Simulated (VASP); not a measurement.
Set up this calculation in VASP 6.6.1, as the native input.

```
Task                   : single point
Functional             : PBE
Potentials or basis    : VASP PAW PBE potentials, release 64 (Bi_d, Br)
Cutoff                 : 500 eV
k mesh                 : 6 × 6 × 6
Occupations            : gaussian, width 0.1 eV
Spin                   : no spin polarisation
Dipole correction      : no
Further INCAR settings : ALGO = Normal; EDIFF = 1e-06; NBANDS = 22
```

The structure of BiBr2 lies in POSCAR:

```
BiBr2
1.0
   -2.0687084317      2.0687084317      5.0748003714
    2.0687084317     -2.0687084317      5.0748003714
    2.0687084317      2.0687084317     -5.0748003714
Bi Br
1 2
Direct
    0.0000000000      0.0000000000      0.0000000000
    0.6650000000      0.6650000000      0.0000000000
    0.3350000000      0.3350000000      0.0000000000
```

One way to write it, as run:

INCAR

```
  PREC = Accurate
  ENCUT = 500
  EDIFF = 1E-6
  ISMEAR = 0
  SIGMA = 0.1
  LREAL = F
  LASPH = T
  NELM = 120
  ALGO = Normal
  ISIF = 2
  LWAVE = F
  LCHARG = F
  GGA = PE
  NBANDS = 22
  GGA_COMPAT = F
```

KPOINTS

```
Automatic mesh
0
Gamma
  6 6 6
```

Potentials or basis: VASP PAW PBE potentials, release 64 (Bi_d, Br).

Command:

```sh
$ cat potpaw_PBE.64/Bi_d/POTCAR potpaw_PBE.64/Br/POTCAR > POTCAR
$ mpirun -np 1 vasp_std > vasp.out
```

It gave:

| Property | Result |
| --- | --- |
| Pressure | -1.1 GPa |
| Largest force | 0.322 eV/Å |
| Band gap on the k mesh | zero (an odd number of electrons rules out a gap without spin polarisation) |

Caveat: spin-orbit coupling is left out, which moves the levels of the heavy elements; an odd number of electrons without spin polarisation forces a metal; a magnetic or distorted state may lie lower.

Run time: 2.8 min on 1 thread of Intel Xeon 8481C, on a shared host, peak memory 0.33 GiB.
